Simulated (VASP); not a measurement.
Here is a VASP 6.6.1 calculation.

The input INCAR:

```
SYSTEM = InP
PREC     = Accurate       ! precision mode
ENCUT    = 500            ! plane-wave cutoff, eV
EDIFF    = 1E-6           ! SCF threshold, eV
ISMEAR   = 0              ! smearing method
SIGMA    = 0.05           ! smearing width, eV
LREAL    = .False.        ! projectors in reciprocal space
LASPH    = .True.         ! aspherical terms in the spheres
NELM     = 120            ! most SCF steps
ALGO     = Normal         ! electronic algorithm
ISIF     = 2              ! what is computed and relaxed
LWAVE    = .False.        ! write WAVECAR
LCHARG   = .False.        ! write CHGCAR
GGA      = CA             ! functional
NBANDS   = 16             ! bands
GGA_COMPAT= .False.
```

File KPOINTS:

```
Automatic mesh
0
Gamma
  4 4 4
  0 0 0
```

Contents of POSCAR:

```
InP
1.0
    0.0219787500      2.9305000000      2.9305000000
    2.9524787500      0.0000000000      2.9524787500
    2.9305000000      2.9305000000      0.0219787500
In P
1 1
Direct
    0.0000000000      0.0000000000      0.0000000000
    0.7500000000      0.7500000000      0.7500000000
```

Potentials or basis: VASP PAW LDA potentials, release 64 (In_d, P).

The run is started by

```console
$ cat potpaw_LDA.64/In_d/POTCAR potpaw_LDA.64/P/POTCAR > POTCAR
$ mpirun -np 1 vasp_std > vasp.out
```

(1) Predict the band gap on the k mesh.

(2) Predict the pressure.

(3) What does it give for the largest force?

## Answers

(1) 0.47 eV, direct.

(2) -1.0 GPa.

(3) 0.111 eV/Å.

Caveat: the k points lie up to 0.47 Å⁻¹ apart; the cell differs from its parent crystal (strain +0.0150 x Voigt [0, 0, 0, 0, 1, 0]); spin-orbit coupling is left out, which moves the levels of the heavy elements.

The LDA single point behind this (2 atoms in its input) needed 9.6 s of wall time on one MPI rank of Intel Xeon 6975P-C (Granite Rapids). The host was shared, so the time is rough.
